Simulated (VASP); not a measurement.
W16F (a cell with a defect), 17 atoms in the cell. The cell holds a defect, 17 atoms: a = 6.320 Å, b = 6.320 Å, c = 6.320 Å, α = 90.00°, β = 90.00°, γ = 90.00°. 

| Quantity | Value |
| --- | --- |
| Program | VASP 6.6.1 |
| Task | single point |
| Functional | LDA |
| Potentials or basis | VASP PAW LDA potentials, release 64 (W_sv, F) |
| Cutoff | 520 eV |
| k mesh | 3 × 3 × 3 |
| Occupations | gaussian, width 0.05 eV |
| Spin | no spin polarisation |
| Dipole correction | no |
| Further INCAR settings | LREAL = Auto; ALGO = Normal; EDIFF = 1e-06; NBANDS = 130 |

Potentials or basis: VASP PAW LDA potentials, release 64 (W_sv, F).

Run with:

```bash
$ cat potpaw_LDA.64/W_sv/POTCAR potpaw_LDA.64/F/POTCAR > POTCAR
$ mpirun -np 1 vasp_std > vasp.out
```

Hardware: 1 thread of AMD EPYC 7R13 Processor (Zen 3), with other jobs on the host.

Estimate the wall time of this run.

It took 19 min on 1 thread of AMD EPYC 7R13 Processor (Zen 3), with other jobs on the host, peak memory 0.4 GiB. Counts: scf iterations 16, k points 14.
